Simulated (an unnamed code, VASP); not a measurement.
## One calculation of ZrC, two programs

```xyz
2
Lattice="0.0000 2.3650 2.3650 2.3650 0.0000 2.3650 2.3650 2.3650 0.0000" Properties=species:S:1:pos:R:3 pbc="T T T"
Zr    2.3650    2.3650    2.3650
C     0.0000    0.0000    0.0000
```

Alike in both runs: task single point; functional LDA; k mesh 10 × 10 × 10; occupations fermi-dirac, width 0.05 eV; no spin polarisation.

```csv
,VASP,unnamed code
version,VASP 6.6.1,unnamed code
potentials or method,"VASP PAW LDA potentials, release 64 (Zr_sv, C), cutoff 600 eV","all-electron LAPW, scalar-relativistic"
```

```tsv
	VASP	unnamed code	unnamed code less VASP
gap on the k mesh at the Fermi level (eV)	none	none	-
pressure (GPa)	-12.0	-12.4	-0.39
```

LDA's correlation is that of Perdew and Zunger in VASP and of Perdew and Wang (1992) in the unnamed code. A gap of «none» marks a metal or a gap that the smearing closes. The unnamed code ran all-electron here, and VASP with PAW potentials.

Cost of the runs:

- unnamed code: 6.1 s of wall time on 1 thread of an AMD EPYC 7R43 (Zen 3), started by `dft run input.yaml --threads 1 --pin off --max-ram 3072MiB --backend cpu --events-out ev --progress --plain --runs-dir out`.

Each time is that of a single run on a shared host, so it is rough. A time includes anything else that the run computed. The unnamed code was a development build.
